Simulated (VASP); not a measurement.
Input of a VASP 6.6.1 run:

File INCAR:

```
PREC     = Accurate       # precision mode
ENCUT    = 500            # plane-wave cutoff, eV
EDIFF    = 1E-6           # SCF threshold, eV
ISMEAR   = 0              # smearing method
SIGMA    = 0.01           # smearing width, eV
LREAL    = F              # projectors in reciprocal space
LASPH    = T              # aspherical terms in the spheres
NELM     = 120            # most SCF steps
ALGO     = Normal         # electronic algorithm
ISIF     = 2              # what is computed and relaxed
LWAVE    = F              # write WAVECAR
LCHARG   = F              # write CHGCAR
GGA      = PE             # functional
NBANDS   = 36             # bands
GGA_COMPAT= F
```

The input KPOINTS:

```
Automatic mesh
0
Gamma
  6 6 2
```

File POSCAR:

```
Ga3As2P
1.0
    3.9572755277      0.0000000000      0.0000000000
   -1.9786377639      3.4271011368      0.0000000000
    0.0000000000      0.0000000000      9.6817786341
P As Ga
1 2 3
Direct
    0.0000000000      0.0000000000      0.0001135364
    0.3333333333      0.6666666667      0.3303854677
    0.6666666667      0.3333333333      0.6694581247
    0.3333333333      0.6666666667      0.0770846615
    0.6666666667      0.3333333333      0.4167669734
    0.0000000000      0.0000000000      0.7561912363
```

Potentials or basis: VASP PAW PBE potentials, release 64 (P, As, Ga_d).

Launch:

```console
$ cat potpaw_PBE.64/P/POTCAR potpaw_PBE.64/As/POTCAR potpaw_PBE.64/Ga_d/POTCAR > POTCAR
$ mpirun -np 1 vasp_std > vasp.out
```

Q: Predict the band gap on the k mesh.

A: 0.81 eV.

Q: What does it give for the pressure?

A: 2.8 GPa.

Forces on the atoms (eV/Å):
```
P    0.000  0.000  0.020
As   0.000  0.000 -0.020
As   0.000  0.000 -0.007
Ga   0.000  0.000 -0.063
Ga   0.000  0.000  0.011
Ga   0.000  0.000  0.058
```

A k mesh can miss the band edges.

Run time: the PBE single point behind this (6 atoms in its input) took 79 s (wall time) on one MPI rank of Intel Xeon 8481C. The host was shared with other jobs.
